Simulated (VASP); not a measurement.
Input of a VASP 6.6.1 run:

POSCAR

```
LiCl
1.0
    4.1618736060      0.0000000000      0.0000000000
   -2.0809368030      3.6042882701      0.0000000000
    0.0000000000      0.0000000000      5.2325458168
Li Cl
2 2
Direct
    0.3333333333      0.6666666667      0.2500000000
    0.6666666667      0.3333333333      0.7500000000
    0.6666666667      0.3333333333      0.2500000000
    0.3333333333      0.6666666667      0.7500000000
```

The input INCAR.step1:

```
SYSTEM = LiCl
ALGO     = Normal         ! electronic algorithm
EDIFF    = 1E-5           ! SCF threshold, eV
ENCUT    = 520            ! plane-wave cutoff, eV
GGA      = PE             ! functional
ISIF     = 2              ! what is computed and relaxed
ISMEAR   = 0              ! smearing method
LASPH    = .True.         ! aspherical terms in the spheres
LCHARG   = .False.        ! write CHGCAR
LREAL    = .False.        ! projectors in reciprocal space
LWAVE    = .True.         ! write WAVECAR
NBANDS   = 18             ! bands
NELM     = 100            ! most SCF steps
PREC     = Accurate       ! precision mode
SIGMA    = 0.01           ! smearing width, eV
```

File INCAR.step2:

```
SYSTEM = LiCl
ALGO     = Normal         ! electronic algorithm
EDIFF    = 1E-6           ! SCF threshold, eV
ENCUT    = 520            ! plane-wave cutoff, eV
GGA      = PE             ! functional
HFSCREEN = 0.2079         ! screening, 1/A
ISIF     = 2              ! what is computed and relaxed
ISMEAR   = 0              ! smearing method
ISTART   = 1            
IVDW     = 12             ! dispersion correction
LASPH    = .True.         ! aspherical terms in the spheres
LCHARG   = .False.        ! write CHGCAR
LHFCALC  = .True.         ! exact exchange
LREAL    = .False.        ! projectors in reciprocal space
LWAVE    = .False.        ! write WAVECAR
NBANDS   = 18             ! bands
NELM     = 100            ! most SCF steps
PREC     = Accurate       ! precision mode
PRECFOCK = Normal       
SIGMA    = 0.01           ! smearing width, eV
VDW_A1   = 0.383        
VDW_A2   = 5.685        
VDW_S6   = 1.0          
VDW_S8   = 2.31
```

KPOINTS

```
k-points
0
Gamma
  6 6 2
  0 0 0
```

Potentials or basis: VASP PAW PBE potentials, release 64 (Li_sv, Cl).

Run with:

```console
$ cat potpaw_PBE.64/Li_sv/POTCAR potpaw_PBE.64/Cl/POTCAR > POTCAR
$ cp INCAR.step1 INCAR
$ mpirun -np 1 vasp_std > vasp.out
$ cp INCAR.step2 INCAR
$ mpirun -np 1 vasp_std > vasp.out
```

Task: What does it give for the band gap on the k mesh?

Result: 6.95 eV.

Task: Estimate the dispersion energy per atom.

Result: -0.208 eV.

Caveat: the k points lie up to 0.60 Å⁻¹ apart.

The HSE06+D3(BJ) single point behind this (4 atoms in its input) took 12 min of wall time on one MPI rank of Intel Xeon Platinum 8259CL (Skylake/Cascade Lake). The host was shared, so the time is rough.
